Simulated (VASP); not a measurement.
Write the native input for VASP 6.6.1 that does the following.

- Task: single point
- Functional: PBE
- Potentials or basis: VASP PAW PBE potentials, release 64 (Hf_pv, Mg)
- Cutoff: 600 eV
- k mesh: 5 × 5 × 6
- Occupations: methfessel-paxton, width 0.05 eV
- Spin: no spin polarisation
- Dipole correction: no
- Further INCAR settings: ALGO = Normal; EDIFF = 1e-06; NBANDS = 16

The structure of HfMg3 lies in POSCAR:

```
HfMg3
1.0
   -2.2263530000      2.2263530000      4.4846200000
    2.2263530000     -2.2263530000      4.4846200000
    2.2263530000      2.2263530000     -4.4846200000
Hf Mg
1 3
Direct
    0.0124840000      0.0102330000      0.0183790000
    0.7654620000      0.2514910000      0.5210720000
    0.2509510000      0.7651820000      0.5091930000
    0.4994420000      0.4903530000     -0.0078160000
```

One way to write it, as run:

INCAR

```
SYSTEM = HfMg3
PREC = Accurate
ENCUT = 600
EDIFF = 1E-6
ISMEAR = 1
SIGMA = 0.05
LREAL = .False.
LASPH = .True.
NELM = 120
ALGO = Normal
ISIF = 2
LWAVE = .False.
LCHARG = .False.
GGA = PE
NBANDS = 16
GGA_COMPAT = .False.
```

KPOINTS

```
regular mesh
0
Gamma
  5 5 6
  0 0 0
```

Potentials or basis: VASP PAW PBE potentials, release 64 (Hf_pv, Mg).

Command:

```sh
$ cat potpaw_PBE.64/Hf_pv/POTCAR potpaw_PBE.64/Mg/POTCAR > POTCAR
$ mpirun -np 1 vasp_std > vasp.out
```

Results of the run:

* Pressure: -0.1 GPa
* Largest force: 0.369 eV/Å
* Band gap on the k mesh: zero (bands 8 and 9 overlap by 1.62 eV)

Caveat: spin-orbit coupling is left out, which moves the levels of the heavy elements.

Wall time 3.2 min on 1 thread of Intel(R) Xeon(R) Processor (Emerald Rapids), with other jobs on the host, peak memory 0.41 GiB.
